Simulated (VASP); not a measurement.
# Mg8O9 (a cell with a defect) in VASP: further runs

The runs below take Mg8O9 (a cell with a defect) through single point, with PBEsol.

Everything below comes from runs of VASP 6.6.1. Logs are shortened: lines on timing, memory, paths and dates and some standing lists are left out, and cuts for length are marked.

### 1 The cell of the first run

The cell holds a defect, 17 atoms: a = 5.932 Å, b = 5.932 Å, c = 5.932 Å, α = 60.00°, β = 60.00°, γ = 60.00°.

### 2 Single point, PBEsol, collinear spin, zero start

INCAR reads:

```
PREC = Accurate ; ENCUT = 620
EDIFF = 1E-6 ; ISMEAR = -1
SIGMA = 0.05 ; LREAL = Auto
LASPH = True ; NELM = 200
ALGO = Normal ; ISIF = 2
LWAVE = False ; LCHARG = False
ISPIN = 2 ; MAGMOM = 0 0 0 0 0 0 0 0 0 0 0 0 0 0 0 0 0
LORBIT = 11 ; GGA = PS
NBANDS = 85 ; GGA_COMPAT = False
```

KPOINTS reads:

```
regular mesh
0
Gamma
  2 2 2
```

POSCAR reads:

```
Mg8O9
1.0
    0.0000000000      4.1948000000      4.1948000000
    4.1948000000      0.0000000000      4.1948000000
    4.1948000000      4.1948000000      0.0000000000
Mg O
8 9
Direct
    0.0008582054     -0.0162582245      0.0142080671
    0.0288690760     -0.0045770955      0.4912749118
    0.0289525126      0.4607728616      0.0258772766
   -0.0066749309      0.4912510728      0.5216935253
    0.5196195289     -0.0351149042     -0.0045770955
    0.4841470392     -0.0044817393      0.4911795556
    0.4840636026      0.4607251836      0.0258772766
    0.5121340708      0.4725135883      0.5028845237
    0.2564722990      0.2280561648      0.2585939735
    0.2565199771      0.2281038429      0.7585462954
    0.2564961381      0.7280800038      0.2585462954
    0.2565438162      0.7281038429      0.7585462954
    0.7565080576      0.2280680843      0.2586058930
    0.7564603795      0.2280680843      0.7585582149
    0.7565080576      0.7281157624      0.2585343759
    0.7566987699      0.8467388195      0.6395298942
    0.7563531038      0.6091947173      0.8777176504
```

Potentials or basis: VASP PAW PBE potentials, release 64 (Mg_sv, O).

The run is started by

```console
cat potpaw_PBE.64/Mg_sv/POTCAR potpaw_PBE.64/O/POTCAR > POTCAR
mpirun -np 1 vasp_std > vasp.out
```

OUTCAR:

```text
PREC = Accurate
   ENCUT = 620
   EDIFF = 1E-6
   ISMEAR = -1
   LREAL = Auto
   LASPH = True
   NELM = 200
   ISIF = 2
   ISPIN = 2
   LORBIT = 11
   GGA = PS

 ion  position               nearest neighbor table
   1  0.001  0.984  0.014-  13 2.05  15 2.10  11 2.10  10 2.10  14 2.10
   2  0.029  0.995  0.491-  16 1.84   9 1.93  12 2.08  14 2.10  11 2.10  13 2.13
   3  0.029  0.461  0.026-  17 1.84   9 1.93  12 2.08  10 2.10  15 2.10  13 2.13
   4  0.993  0.491  0.522-  15 2.10  11 2.10  10 2.10  14 2.10  16 2.11  17 2.11
   5  0.520  0.965  0.995-  11 2.10  10 2.10  15 2.10  14 2.10  17 2.11  16 2.11
   6  0.484  0.996  0.491-  16 1.84   9 1.93  12 2.08  10 2.10  15 2.10  13 2.12
   7  0.484  0.461  0.026-  17 1.84   9 1.93  12 2.08  14 2.10  11 2.10  13 2.13
   8  0.512  0.473  0.503-  13 2.05  11 2.10  15 2.10  14 2.10  10 2.10
   9  0.256  0.228  0.259-   2 1.93   3 1.93   6 1.93   7 1.93
  10  0.257  0.228  0.759-   8 2.10   1 2.10   5 2.10   4 2.10   6 2.10   3 2.10
  11  0.256  0.728  0.259-   8 2.10   1 2.10   5 2.10   4 2.10   7 2.10   2 2.10
  12  0.257  0.728  0.759-   7 2.08   3 2.08   2 2.08   6 2.08
  13  0.757  0.228  0.259-   1 2.05   8 2.05   6 2.12   2 2.13   3 2.13   7 2.13
  14  0.756  0.228  0.759-   8 2.10   1 2.10   5 2.10   4 2.10   2 2.10   7 2.10
  15  0.757  0.728  0.259-   8 2.10   1 2.10   4 2.10   5 2.10   3 2.10   6 2.10
  16  0.757  0.847  0.640-  17 1.41   2 1.84   6 1.84   4 2.11   5 2.11
  17  0.756  0.609  0.878-  16 1.41   7 1.84   3 1.84   5 2.11   4 2.11

  LATTYP: Found a face centered cubic cell.
 ALAT       =     8.3896000000

  Lattice vectors:

 A1 = (   0.0000000000,   4.1948000000,   4.1948000000)
 A2 = (   4.1948000000,   0.0000000000,   4.1948000000)
 A3 = (   4.1948000000,   4.1948000000,   0.0000000000)

Analysis of symmetry for initial positions (statically):
=====================================================================
 Subroutine PRICEL returns:
 Original cell was already a primitive cell.

 Routine SETGRP: Setting up the symmetry group for a
 face centered cubic supercell.

 Subroutine GETGRP returns: Found  1 space group operations
 (whereof  1 operations were pure point group operations)
 out of a pool of 48 trial point group operations.

The static configuration has the point symmetry C_1 .

Analysis of symmetry for dynamics (positions and initial velocities):
=====================================================================
 Subroutine PRICEL returns:
 Original cell was already a primitive cell.

 Routine SETGRP: Setting up the symmetry group for a
 face centered cubic supercell.

 Subroutine GETGRP returns: Found  1 space group operations
 (whereof  1 operations were pure point group operations)
 out of a pool of 48 trial point group operations.

The dynamic configuration has the point symmetry C_1 .

Analysis of structural, dynamic, and magnetic symmetry:
[... 175 lines left out ...]
 val. band max:        4.3367075443   @ k =   0.0000   0.5000   0.5000
 cond. band min:       8.2634474358   @ k =   0.0000   0.0000   0.0000
 fundamental gap:      3.9267398915
 Fermi energy:         5.5173576438

 spin component 1

 k-point     1 :       0.0000    0.0000    0.0000
  band No.  band energies     occupation
      1     -68.8057      1.00000
      2     -68.8053      1.00000
      3     -68.3250      1.00000
      4     -68.3243      1.00000
      5     -68.2563      1.00000
      6     -68.2516      1.00000
[... 645 lines left out ...]
     78      14.5534      0.00000
     79      14.6303      0.00000
 Fermi energy:         5.5173576438

 spin component 2

 k-point     1 :       0.0000    0.0000    0.0000
  band No.  band energies     occupation
      1     -68.8057      1.00000
      2     -68.8054      1.00000
      3     -68.3250      1.00000
      4     -68.3243      1.00000
      5     -68.2563      1.00000
      6     -68.2516      1.00000
[... 645 lines left out ...]
     78      14.5534      0.00000
     79      14.6303      0.00000
 [bands above 79 left out]

------------------------ aborting loop because EDIFF is reached ----------------------------------------

  FORCE on cell =-STRESS in cart. coord.  units (eV):
  Direction    XX          YY          ZZ          XY          YZ          ZX
  --------------------------------------------------------------------------------------
  -------------------------------------------------------------------------------------
  Total        8.7931216     20.4654056     20.4685679      0.0123269     -1.2241746     -0.0136734
  in kB       95.4310910    222.1095156    222.1438362      0.1337824    -13.2858749     -0.1483963
  external PRESSURE =     179.8948143 kB  Pullay stress =       0.0000000 kB

 VOLUME and BASIS-vectors are now :
 -----------------------------------------------------------------------------
  energy-cutoff  :      620.00
  volume of cell :      147.63
      direct lattice vectors                 reciprocal lattice vectors
     0.000000000  4.194800000  4.194800000    -0.119195194  0.119195194  0.119195194
     4.194800000  0.000000000  4.194800000     0.119195194 -0.119195194  0.119195194
     4.194800000  4.194800000  0.000000000     0.119195194  0.119195194 -0.119195194

 POSITION                                       TOTAL-FORCE (eV/Angst)
 -----------------------------------------------------------------------------------
      4.18620      0.06320      4.13020        -0.014728      0.000072     -0.000405
      6.23640      2.18190      4.29670        -0.000188      0.011446      0.015199
      2.04140      0.23000      2.05430         0.000556      0.012358      0.010328
      4.24910      6.35520      6.22750        -0.028228      0.000383      0.000884
      8.22310      6.35530      6.22720         0.031379      0.001315      0.001236
      6.23640      4.09130      6.20690         0.000116     -0.014247     -0.015448
[... 9 lines left out ...]
      6.23460      5.85690      6.72610         0.005381     -0.201674      0.200864
      6.23730      6.85460      5.72820        -0.002687      0.197114     -0.196210
 -----------------------------------------------------------------------------------
    total drift:                               -0.024353      0.006732     -0.004921

  FREE ENERGIE OF THE ION-ELECTRON SYSTEM (eV)
  ---------------------------------------------------
  free  energy   TOTEN  =      -101.6293174640 eV

  energy  without entropy=     -101.6293174640  energy(sigma->0) =     -101.62931746

 total charge

# of ion       s       p       d       tot
------------------------------------------
    1        2.073   6.015   0.043   8.131
    2        2.083   6.034   0.057   8.174
    3        2.083   6.034   0.057   8.174
    4        2.069   6.011   0.044   8.124
    5        2.069   6.011   0.044   8.124
    6        2.083   6.034   0.057   8.174
[... 9 lines left out ...]
   16        1.584   3.552   0.000   5.135
   17        1.584   3.552   0.000   5.135
--------------------------------------------------
tot         30.520  80.245   0.402 111.166

 magnetization (x)

# of ion       s       p       d       tot
------------------------------------------
    1        0.000  -0.000  -0.000  -0.000
    2        0.000  -0.000  -0.000  -0.000
    3        0.000   0.000  -0.000   0.000
    4       -0.000  -0.000  -0.000  -0.000
    5        0.000  -0.000  -0.000  -0.000
    6        0.000  -0.000  -0.000   0.000
[... 9 lines left out ...]
   16       -0.000  -0.000   0.000  -0.000
   17       -0.000  -0.000   0.000  -0.000
--------------------------------------------------
tot         -0.000  -0.000  -0.000  -0.000
```

It took 17 min on 1 thread of Intel Xeon Platinum 8375C at 2.90GHz (Ice Lake), shared host; peak memory 0.46 GiB.

Results:

| Property | Result |
| --- | --- |
| Free energy | -101.6293 eV |
| Pressure | 18.0 GPa |
| Largest force | 0.285 eV/Å |
| Band gap on the k mesh | 3.93 eV |
| Net moment | 0.00 μB per cell |
| Valence electrons inside the program's atomic spheres | Mg 8.13, 8.17, 8.12 (each value once); O 5.16, 5.09, 5.08, 5.10, 5.13 (each value once) |

Forces on the atoms (eV/Å):
```
Mg  -0.015  0.000  0.000
Mg   0.000  0.011  0.015
Mg   0.001  0.012  0.010
Mg  -0.028  0.000  0.001
Mg   0.031  0.001  0.001
Mg   0.000 -0.014 -0.015
Mg   0.001 -0.012 -0.013
Mg   0.016 -0.001  0.001
O   -0.001  0.001  0.002
O   -0.001  0.000 -0.001
O   -0.001  0.001 -0.001
O   -0.001  0.000 -0.002
O   -0.002  0.001 -0.002
O    0.000  0.003  0.000
O   -0.002  0.001 -0.001
O    0.005 -0.202  0.201
O   -0.003  0.197 -0.196
```

Stress tensor (GPa, compression positive):
```
 9.54  0.01 -0.01
 0.01 22.21 -1.33
-0.01 -1.33 22.21
```

Caveat: the k points lie up to 0.65 Å⁻¹ apart; the PAW data sets were made with another functional, which shifts forces and pressure a little.

### 3 Single point, PBEsol, collinear spin, zero start

INCAR reads:

```
SYSTEM = Mg8O9
ALGO = Normal
EDIFF = 1E-6
ENCUT = 620
GGA = PS
GGA_COMPAT = .False.
ISIF = 2
ISMEAR = -1
ISPIN = 2
LASPH = .True.
LCHARG = .False.
LORBIT = 11
LREAL = Auto
LWAVE = .False.
MAGMOM = 0 0 0 0 0 0 0 0 0 0 0 0 0 0 0 0 0
NBANDS = 85
NELM = 200
PREC = Accurate
SIGMA = 0.05
```

KPOINTS reads:

```
k-points
0
Gamma
  2 2 2
  0 0 0
```

POSCAR reads:

```
Mg8O9
1.0
    0.0000000000      4.1948000000      4.1948000000
    4.1948000000      0.0000000000      4.1948000000
    4.1948000000      4.1948000000      0.0000000000
Mg O
8 9
Direct
    0.0009178030     -0.0163893392      0.0141723086
    0.0288929150     -0.0045055783      0.4911318776
    0.0288690760      0.4606417469      0.0259607133
   -0.0067106894      0.4913583484      0.5218008010
    0.5197983217     -0.0350791456     -0.0047320492
    0.4840397635     -0.0046128540      0.4912391532
    0.4841351197      0.4607013445      0.0259726328
    0.5120983122      0.4724063126      0.5030156384
    0.2564961381      0.2280800038      0.2585462954
    0.2564842186      0.2280442453      0.7585820540
    0.2565199771      0.7281038429      0.2585462954
    0.2564484600      0.7280561648      0.7585939735
    0.7564961381      0.2281038429      0.2584986173
    0.7564961381      0.2281276819      0.7585462954
    0.7564961381      0.7280323257      0.2586416516
    0.7563054258      0.8473467150      0.6396848479
    0.7566630113      0.6090516830      0.8773123868
```

Potentials or basis: VASP PAW PBE potentials, release 64 (Mg_sv, O).

The run is started by

```console
cat potpaw_PBE.64/Mg_sv/POTCAR potpaw_PBE.64/O/POTCAR > POTCAR
mpirun -np 1 vasp_std > vasp.out
```

It took 9.3 min on 1 thread of Intel Xeon Platinum 8375C at 2.90GHz (Ice Lake), shared host; peak memory 0.48 GiB.

It converged, with:

```yaml
Free_energy: -101.6294 eV
Pressure: 18.0 GPa
Largest_force: 0.262 eV/Å
Band_gap_on_the_k_mesh: 3.93 eV
Net_moment: 0.00 μB per cell
Valence_electrons_inside_the_program's_atomic_spheres: Mg 8.13, 8.17, 8.12 (each value once); O 5.16, 5.09, 5.08, 5.10, 5.13 (each value once)
```

Forces on the atoms (eV/Å):
```
Mg  -0.012 -0.002  0.002
Mg   0.001  0.017  0.018
Mg   0.002  0.016  0.018
Mg  -0.037  0.000 -0.003
Mg   0.039  0.000 -0.004
Mg   0.001 -0.018 -0.013
Mg   0.000 -0.017 -0.016
Mg   0.016 -0.002  0.003
O   -0.001  0.003  0.002
O   -0.001  0.000  0.000
O   -0.001  0.002 -0.002
O   -0.002  0.001  0.000
O    0.000  0.001 -0.001
O   -0.002  0.003 -0.001
O   -0.003 -0.001  0.000
O   -0.003 -0.185  0.184
O    0.003  0.184 -0.186
```

Stress tensor (GPa, compression positive):
```
 9.55 -0.02  0.02
-0.02 22.21 -1.31
 0.02 -1.31 22.21
```

Levels at points of the mesh, in eV from the valence-band top:
Spin up:
| k point | band 63 | band 64 | band 65 | band 66 | band 67 | band 68 | band 69 | band 70 | band 71 | band 72 |
| --- | --- | --- | --- | --- | --- | --- | --- | --- | --- | --- |
| (0.00, 0.00, 0.00) | -1.54 | -1.51 | -1.14 | -1.10 | -1.02 | 3.93 | 6.05 | 6.46 | 6.68 | 6.86 |
| (0.50, 0.00, 0.00) | -1.51 | -1.43 | -1.39 | -1.30 | -0.23 | 5.90 | 6.04 | 6.63 | 8.22 | 8.35 |
| (0.00, 0.50, 0.00) | -1.44 | -1.42 | -1.06 | -0.83 | -0.64 | 4.85 | 6.20 | 6.22 | 8.26 | 8.32 |
| (0.00, 0.00, 0.50) | -1.43 | -1.42 | -1.07 | -0.82 | -0.65 | 4.86 | 6.20 | 6.22 | 8.26 | 8.32 |
| (0.50, 0.50, 0.50) | -1.51 | -1.43 | -1.39 | -1.30 | -0.23 | 5.90 | 6.04 | 6.63 | 8.22 | 8.36 |
| (0.50, 0.50, 0.00) | -1.73 | -1.47 | -1.13 | -0.75 | -0.56 | 4.90 | 7.15 | 7.23 | 8.52 | 8.52 |
| (0.00, 0.50, 0.50) | -1.71 | -1.61 | -1.52 | -0.57 | 0.00 | 6.02 | 7.12 | 7.33 | 8.17 | 8.37 |
| (0.50, 0.00, 0.50) | -1.73 | -1.47 | -1.13 | -0.75 | -0.56 | 4.90 | 7.15 | 7.23 | 8.52 | 8.52 |
Spin down:
| k point | band 64 | band 65 | band 66 | band 67 | band 68 | band 69 | band 70 | band 71 |
| --- | --- | --- | --- | --- | --- | --- | --- | --- |
| (0.00, 0.00, 0.00) | -1.51 | -1.14 | -1.10 | -1.02 | 3.93 | 6.05 | 6.46 | 6.68 |
| (0.50, 0.00, 0.00) | -1.43 | -1.39 | -1.30 | -0.23 | 5.90 | 6.04 | 6.63 | 8.22 |
| (0.00, 0.50, 0.00) | -1.42 | -1.06 | -0.83 | -0.64 | 4.85 | 6.20 | 6.22 | 8.26 |
| (0.00, 0.00, 0.50) | -1.42 | -1.07 | -0.82 | -0.65 | 4.86 | 6.20 | 6.22 | 8.26 |
| (0.50, 0.50, 0.50) | -1.43 | -1.39 | -1.30 | -0.23 | 5.90 | 6.04 | 6.63 | 8.22 |
| (0.50, 0.50, 0.00) | -1.47 | -1.13 | -0.75 | -0.56 | 4.90 | 7.15 | 7.23 | 8.52 |
| (0.00, 0.50, 0.50) | -1.61 | -1.52 | -0.57 | 0.00 | 6.02 | 7.12 | 7.33 | 8.17 |
| (0.50, 0.00, 0.50) | -1.47 | -1.13 | -0.75 | -0.56 | 4.90 | 7.15 | 7.23 | 8.52 |

Caveat: the k points lie up to 0.65 Å⁻¹ apart; the PAW data sets were made with another functional, which shifts forces and pressure a little.
